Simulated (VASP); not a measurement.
# Ti7SiO15 (a cell with a defect) in VASP: single point with PBE

Aim: the single point of Ti7SiO15 (a cell with a defect) with PBE.

All numbers are computed with VASP 6.6.1; they aren't measurements. Logs are shortened: lines on timing, memory, paths and dates and some standing lists are left out, and cuts for length are marked.

## (1) The cell of the first run

The cell holds a defect, 23 atoms: a = 6.567 Å, b = 6.567 Å, c = 5.927 Å, α = 90.00°, β = 90.00°, γ = 90.00°.

## (2) Single point, PBE

Input file INCAR:

```
SYSTEM = Ti7SiO15
ALGO = Normal
EDIFF = 1E-6
ENCUT = 1000
GGA = PE
GGA_COMPAT = .FALSE.
ISIF = 2
ISMEAR = -1
LASPH = .TRUE.
LCHARG = .FALSE.
LREAL = Auto
LWAVE = .FALSE.
NBANDS = 106
NELM = 120
PREC = Accurate
SIGMA = 0.01
```

Input file KPOINTS:

```
k-points
0
G
  1 1 1
  0 0 0
```

Input file POSCAR:

```
Ti7SiO15
1.0
    4.6435389800      4.6435389800      0.0000000000
   -4.6435389800      4.6435389800      0.0000000000
    0.0000000000      0.0000000000      5.9273749100
Ti Si O
7 1 15
Direct
    0.0110007691      0.4977706680      0.0418789099
    0.4995254718      0.0251549520      0.0023222759
   -0.0020690038      0.0006694248      0.2834563404
    0.0065407010      0.5016092274      0.5404981208
    0.4911590082      0.0222806356      0.5137231989
   -0.0072236930     -0.0034466169      0.7831375728
    0.5027843010      0.5135058649      0.7633851526
    0.5485408890      0.5119132218      0.2935236975
    0.1856985596      0.4971007049      0.2591710535
    0.7033889484      0.0067461477      0.2096616156
   -0.0043842638      0.2040218687     -0.0227282738
   -0.0038556799      0.7899724791     -0.0205541242
    0.4947383902      0.6086263111      0.0456247503
    0.2937753954      0.0079263898      0.2116505230
    0.8000754416      0.4954831886      0.2571156748
    0.2054565503      0.4924443425      0.7503647175
    0.6941522433     -0.0022235196      0.7250938342
    0.0004495494      0.2004020003      0.4862069708
    0.5051961468      0.6956418400      0.4835587496
   -0.0008343852      0.7955889928      0.4855218446
    0.5020765434      0.3053229457      0.4485223291
    0.2961938095     -0.0027536110      0.7277702297
    0.7863067406      0.4922491250      0.7258830537
```

Potentials or basis: VASP PAW PBE potentials, release 64 (Ti_sv, Si, O_h).

Run with:

```console
$ cat potpaw_PBE.64/Ti_sv/POTCAR potpaw_PBE.64/Si/POTCAR potpaw_PBE.64/O_h/POTCAR > POTCAR
$ mpirun -np 1 vasp_gam > vasp.out
```

OUTCAR:

```text
SYSTEM = Ti7SiO15
   EDIFF = 1E-6
   ENCUT = 1000
   GGA = PE
   ISIF = 2
   ISMEAR = -1
   LASPH = .TRUE.
   LREAL = Auto
   NELM = 120
   PREC = Accurate

 ion  position               nearest neighbor table
   1  0.011  0.498  0.042-   9 1.72  15 1.88  12 1.96  11 1.97  16 2.15
   2  0.500  0.025  0.002-  10 1.82  14 1.84  17 2.09  22 2.11   5 2.90
   3  0.998  0.001  0.283-  18 1.78  20 1.80  10 1.98  14 1.99
   4  0.007  0.502  0.540-  16 1.80  23 1.82  20 1.96  18 2.00   9 2.04  15 2.16
   5  0.491  0.022  0.514-  22 1.81  17 1.84  21 1.90  19 2.15  14 2.21   2 2.90
   6  0.993  0.997  0.783-  11 1.78  12 1.79  17 1.99  22 2.02  20 2.20  18 2.21
   7  0.503  0.514  0.763-  13 1.79  23 1.88  16 1.96  19 2.04   8 2.80
   8  0.549  0.512  0.294-  13 1.64  21 1.67  15 1.67  19 1.67   7 2.80
   9  0.186  0.497  0.259-   1 1.72   4 2.04
  10  0.703  0.007  0.210-   2 1.82   3 1.98
  11  0.996  0.204  0.977-   6 1.78   1 1.97
  12  0.996  0.790  0.979-   6 1.79   1 1.96
  13  0.495  0.609  0.046-   8 1.64   7 1.79
  14  0.294  0.008  0.212-   2 1.84   3 1.99   5 2.21
  15  0.800  0.495  0.257-   8 1.67   1 1.88   4 2.16
  16  0.205  0.492  0.750-   4 1.80   7 1.96   1 2.15
  17  0.694  0.998  0.725-   5 1.84   6 1.99   2 2.09
  18  0.000  0.200  0.486-   3 1.78   4 2.00   6 2.21
  19  0.505  0.696  0.484-   8 1.67   7 2.04   5 2.15
  20  0.999  0.796  0.486-   3 1.80   4 1.96   6 2.20
  21  0.502  0.305  0.449-   8 1.67   5 1.90
  22  0.296  0.997  0.728-   5 1.81   6 2.02   2 2.11
  23  0.786  0.492  0.726-   4 1.82   7 1.88

  LATTYP: Found a simple tetragonal cell.
 ALAT       =     6.5669558029
 C/A-ratio  =     0.9026061828

  Lattice vectors:

 A1 = (   4.6435389800,   4.6435389800,   0.0000000000)
 A2 = (  -4.6435389800,   4.6435389800,   0.0000000000)
 A3 = (   0.0000000000,   0.0000000000,   5.9273749100)

Analysis of symmetry for initial positions (statically):
=====================================================================
 Subroutine PRICEL returns:
 Original cell was already a primitive cell.

 Routine SETGRP: Setting up the symmetry group for a
 simple tetragonal supercell.

 Subroutine GETGRP returns: Found  1 space group operations
 (whereof  1 operations were pure point group operations)
 out of a pool of 16 trial point group operations.

The static configuration has the point symmetry C_1 .

Analysis of symmetry for dynamics (positions and initial velocities):
=====================================================================
 Subroutine PRICEL returns:
 Original cell was already a primitive cell.

 Routine SETGRP: Setting up the symmetry group for a
 simple tetragonal supercell.

 Subroutine GETGRP returns: Found  1 space group operations
 (whereof  1 operations were pure point group operations)
 out of a pool of 16 trial point group operations.

The dynamic configuration has the point symmetry C_1 .

 Subroutine INISYM returns: Found  1 space group operations
 (whereof  1 operations are pure point group operations),
 and found     1 'primitive' translations

----------------------------------------------------------------------------------------

                                     Primitive cell

  volume of cell :     255.6175

  direct lattice vectors                    reciprocal lattice vectors
     4.643538980  4.643538980  0.000000000     0.107676495  0.107676495  0.000000000
    -4.643538980  4.643538980  0.000000000    -0.107676495  0.107676495  0.000000000
     0.000000000  0.000000000  5.927374910     0.000000000  0.000000000  0.168708748

  length of vectors
     6.566955803  6.566955803  5.927374910     0.152277559  0.152277559  0.168708748

  position of ions in fractional coordinates (direct lattice)
     0.011000769  0.497770668  0.041878910
     0.499525472  0.025154952  0.002322276
     0.997930996  0.000669425  0.283456340
     0.006540701  0.501609227  0.540498121
     0.491159008  0.022280636  0.513723199
     0.992776307  0.996553383  0.783137573
[... 15 lines left out ...]
     0.296193809  0.997246389  0.727770230
     0.786306741  0.492249125  0.725883054

  ion indices of the primitive-cell ions
   primitive index   ion index
                 1           1
                 2           2
                 3           3
                 4           4
                 5           5
                 6           6
[... 15 lines left out ...]
                22          22
                23          23

----------------------------------------------------------------------------------------

 KPOINTS: k-points

Automatic generation of k-mesh.
 Grid dimensions read from file:
 generate k-points for:    1    1    1

 Generating k-lattice:

  Cartesian coordinates                     Fractional coordinates (reciprocal lattice)
     0.107676495  0.107676495  0.000000000     1.000000000  0.000000000  0.000000000
    -0.107676495  0.107676495  0.000000000     0.000000000  1.000000000  0.000000000
     0.000000000  0.000000000  0.168708748     0.000000000  0.000000000  1.000000000

  Length of vectors
     0.152277559  0.152277559  0.168708748

  Shift w.r.t. Gamma in fractional coordinates (k-lattice)
     0.000000000  0.000000000  0.000000000

 Subroutine IBZKPT returns following result:
 ===========================================

 Found      1 irreducible k-points:

 Following reciprocal coordinates:
            Coordinates               Weight
  0.000000  0.000000  0.000000      1.000000
   k-points           NKPTS =      1   k-points in BZ     NKDIM =      1   number of bands    NBANDS=    106
   number of dos      NEDOS =    301   number of ions     NIONS =     23
   total plane-waves  NPLWV = 313600
   dimension x,y,z NGX =    70 NGY =   70 NGZ =   64
   dimension x,y,z NGXF=   140 NGYF=  140 NGZF=  128
   ions per type =               7   1  15
   NGX,Y,Z   is equivalent  to a cutoff of  17.72, 17.72, 17.95 a.u.
   NGXF,Y,Z  is equivalent  to a cutoff of  35.44, 35.44, 35.90 a.u.
 SYSTEM =  Ti7SiO15
   PREC   = accura    normal or accurate (medium, high low for compatibility)
   ISTART =      0    job   : 0-new  1-cont  2-samecut
   ICHARG =      2    charge: 1-file 2-atom 10-const
   ISPIN  =      1    spin polarized calculation?
   LNONCOLLINEAR =      F non collinear calculations
   LSORBIT =      F    spin-orbit coupling
   LASPH  =      T    aspherical Exc in radial PAW
   ENCUT  = 1000.0 eV  73.50 Ry    8.57 a.u.  16.93 16.93 15.28*2*pi/ulx,y,z
   NELM   =    120;   NELMIN=  2; NELMDL= -5     # of ELM steps
   EDIFF  = 0.1E-05   stopping-criterion for ELM
   LREAL  =      T    real-space projection
   EDIFFG = 0.1E-04   stopping-criterion for IOM
   NSW    =      0    number of steps for IOM
[... 5 lines left out ...]
   TEBEG  =    0.0;   TEEND  =   0.0 temperature during run
   PSTRESS=    0.0 pullay stress
   NELECT =     178.0000    total number of electrons
   NUPDOWN=      -1.0000    fix difference up-down
   EMIN   =  10.00;   EMAX   =-10.00  energy-range for DOS
   EFERMI =   0.00;   METHOD = LEGACY
   ISMEAR =    -1;   SIGMA  =   0.01  broadening in eV -4-tet -1-fermi 0-gaus
   EFERMI_NEDOS =   21; number of points for ismear=-14 and -15
   IALGO  =     38    algorithm
   IMIX   =      4    mixing-type and parameters
     AMIX     =   0.40;   BMIX     =  1.00
     AMIX_MAG =   1.60;   BMIX_MAG =  1.00
  volume/ion in A,a.u.               =      11.11        75.00
  Fermi-wavevector in a.u.,A,eV,Ry     =   1.451058  2.742101 28.647992  2.105568
  Thomas-Fermi vector in A             =   2.568598
   LORBIT       =      0    0 simple, 1 ext, 2 COOP (PROOUT), +10 PAW based schemes
   GGA     = PE    functional components
   LHFCALC =     F    Hartree Fock is set to
   AEXX    =    0.0000 exact exchange contribution
   IVDW    =     0    specifies the selected vdW correction
   LEPSILON=     F    determine dielectric tensor
   LRPA    =     F    only Hartree local field effects (RPA)
 non-spin polarized calculation
  energy-cutoff  :     1000.00
  volume of cell :      255.62
 maximum number of plane-waves:      9178
 NGX is ok and might be reduce to    70
   NGX = 33   NGY = 33   NGZ = 31

 number of electron     177.9999999 magnetization

 Free energy of the ion-electron system (eV)
  ---------------------------------------------------
  ext. energy  EPLUGINS =         0.00000000
  ---------------------------------------------------
  free energy    TOTEN  =      -199.45215663 eV

  energy without entropy =     -199.45215663  energy(sigma->0) =     -199.45215663

 E-fermi :   6.8105     XC(G=0): -10.9874

 val. band max:        6.4927829943   @ k =   0.0000   0.0000   0.0000
 cond. band min:       7.1905767786   @ k =   0.0000   0.0000   0.0000
 fundamental gap:      0.6977937843
 Fermi energy:         6.8104651702

 k-point     1 :       0.0000    0.0000    0.0000
  band No.  band energies     occupation
      1     -52.1692      2.00000
      2     -51.9210      2.00000
      3     -51.7709      2.00000
      4     -51.7482      2.00000
      5     -51.7090      2.00000
      6     -51.5107      2.00000
[... 93 lines left out ...]
    100       8.2094      0.00000
    101       8.2643      0.00000
 [bands above 101 left out]

------------------------ aborting loop because EDIFF is reached ----------------------------------------

  FORCE on cell =-STRESS in cart. coord.  units (eV):
  Direction    XX          YY          ZZ          XY          YZ          ZX
  --------------------------------------------------------------------------------------
  -------------------------------------------------------------------------------------
  Total        4.7720883      4.7270089     11.1319060      3.0216937      2.3245698      0.7412421
  in kB       29.9108304     29.6282786     69.7733424     18.9395842     14.5701016      4.6460090
  external PRESSURE =      43.1041505 kB  Pullay stress =       0.0000000 kB

 VOLUME and BASIS-vectors are now :
 -----------------------------------------------------------------------------
  energy-cutoff  :     1000.00
  volume of cell :      255.62
      direct lattice vectors                 reciprocal lattice vectors
     4.643538980  4.643538980  0.000000000     0.107676495  0.107676495  0.000000000
    -4.643538980  4.643538980  0.000000000    -0.107676495  0.107676495  0.000000000
     0.000000000  0.000000000  5.927374910     0.000000000  0.000000000  0.168708748

 POSITION                                       TOTAL-FORCE (eV/Angst)
 -----------------------------------------------------------------------------------
     -2.26033      2.36250      0.24823        -0.011468     -0.081809     -0.072534
      2.20276      2.43637      0.01376        -0.055409      0.080311     -0.039464
      4.63082      4.63704      1.68015         0.014047     -0.042730     -0.079811
     -2.29887      2.35961      3.20374         0.000643     -0.040108     -0.038919
      2.17726      2.38418      3.04503        -0.039297      0.023687     -0.060510
     -0.01754      9.23753      4.64195         0.052447     -0.043279     -0.051888
[... 15 lines left out ...]
     -3.25536      6.00614      4.31377         0.030421     -0.043378      0.038440
      1.36547      5.93702      4.30258         0.062777     -0.052078      0.050972
 -----------------------------------------------------------------------------------
    total drift:                               -0.024514     -0.018715      0.001534

  FREE ENERGIE OF THE ION-ELECTRON SYSTEM (eV)
  ---------------------------------------------------
  free  energy   TOTEN  =      -199.4521566311 eV

  energy  without entropy=     -199.4521566311  energy(sigma->0) =     -199.45215663
```

It took 3.4 min on 1 thread of Intel Xeon Platinum 8259CL at 2.50GHz (Skylake/Cascade Lake), shared host; peak memory 0.63 GiB.

What came out:

```yaml
Free_energy: -199.4522 eV
Pressure: 4.3 GPa
Largest_force: 0.562 eV/Å
```

Forces in eV/Å, atoms in the order of the input:
```
Ti  -0.011 -0.082 -0.073
Ti  -0.055  0.080 -0.039
Ti   0.014 -0.043 -0.080
Ti   0.001 -0.040 -0.039
Ti  -0.039  0.024 -0.061
Ti   0.052 -0.043 -0.052
Ti   0.014  0.007 -0.029
Si  -0.054  0.000 -0.058
O    0.121  0.044  0.047
O    0.010  0.010  0.045
O    0.023 -0.018  0.046
O    0.053 -0.043  0.056
O   -0.383  0.411  0.010
O   -0.009  0.001  0.043
O    0.011 -0.080 -0.013
O    0.064 -0.054  0.037
O    0.071 -0.001  0.046
O    0.012 -0.004  0.046
O    0.011 -0.038  0.054
O    0.044 -0.048  0.034
O   -0.041  0.012 -0.111
O    0.030 -0.043  0.038
O    0.063 -0.052  0.051
```

Stress tensor (GPa, compression positive):
```
2.99 1.89 0.46
1.89 2.96 1.46
0.46 1.46 6.98
```

Levels at points of the mesh, in eV from the Fermi level:
```tsv
k point	band 86	band 87	band 88	band 89	band 90	band 91	band 92	band 93
(0.00, 0.00, 0.00)	-2.88	-2.72	-2.43	-0.32	0.38	0.61	0.62	0.90
```

Caveat: the k points lie up to 1.06 Å⁻¹ apart, too coarse for converged energies, forces and pressures.
